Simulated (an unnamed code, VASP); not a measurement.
## One calculation of Si2Ag, two programs

```
Si Ag
1.0
    -0.06724   -0.00945    4.39742
     4.11197   -4.13718   -0.05363
     8.20778    8.25930   -0.14088
Si Ag
8 4
Direct
  0.49148 0.00223 0.14320
  0.49199 0.99896 0.64321
  0.50697 0.99734 0.35677
  0.50832 0.00145 0.85680
  0.49304 0.28866 0.00037
  0.49566 0.28462 0.50030
  0.50762 0.71136 0.49982
  0.50495 0.71539 0.99953
  0.99924 0.99965 0.24999
  0.00014 0.00034 0.74997
  0.99898 0.50194 0.99985
  0.00161 0.49806 0.50020
```

Change from the starting cell: cell x2, atoms moved at random (sigma 0.1 Å) and cell strained at random (1.5 %), then relaxed without symmetry.

Alike in both runs: functional PBE; k mesh 6 × 4 × 2; occupations gaussian, width 0.2 eV; no spin polarisation.

The unnamed code relaxed the structure, and its values are those at the end. VASP's run is a single point on that final structure, the one shown.

|  | VASP | unnamed code |
| --- | --- | --- |
| version | VASP 6.6.1 | unnamed code |
| potentials or method | VASP PAW PBE potentials, release 64 (Si, Ag) | scalar-relativistic, plane waves, PAW |
| plane-wave cutoff (eV) | 520 | 420 |
| valence electrons in the cell | 76 | 108 |

The unnamed code gave:

```
gap on the k mesh at the Fermi level (eV) : none
pressure (GPa)                            : 0.0
```

**Question.** Estimate VASP's values.

**Answer.** gap on the k mesh at the Fermi level (eV): none; pressure (GPa): -0.1.

A gap of «none» marks a metal or a gap that the smearing closes. The functional is the same, so the differences come from potentials, cutoffs and numerics. VASP's potentials hold 76 valence electrons a cell and the unnamed code's 108, so a difference there can come from the potentials and not from the codes.

Cost of the runs:

- unnamed code: 292 s of wall time on 1 thread of an Arm Neoverse V1, started by `dft run input.yaml --threads 1 --pin off --max-ram 2560MiB --backend cpu --events-out ev --progress --plain --runs-dir out`.

Each run was timed once on a shared host, so it is rough. The unnamed code's time covers its whole relaxation, of 5 steps. The unnamed code was a development build. These times show the scale of the cost.
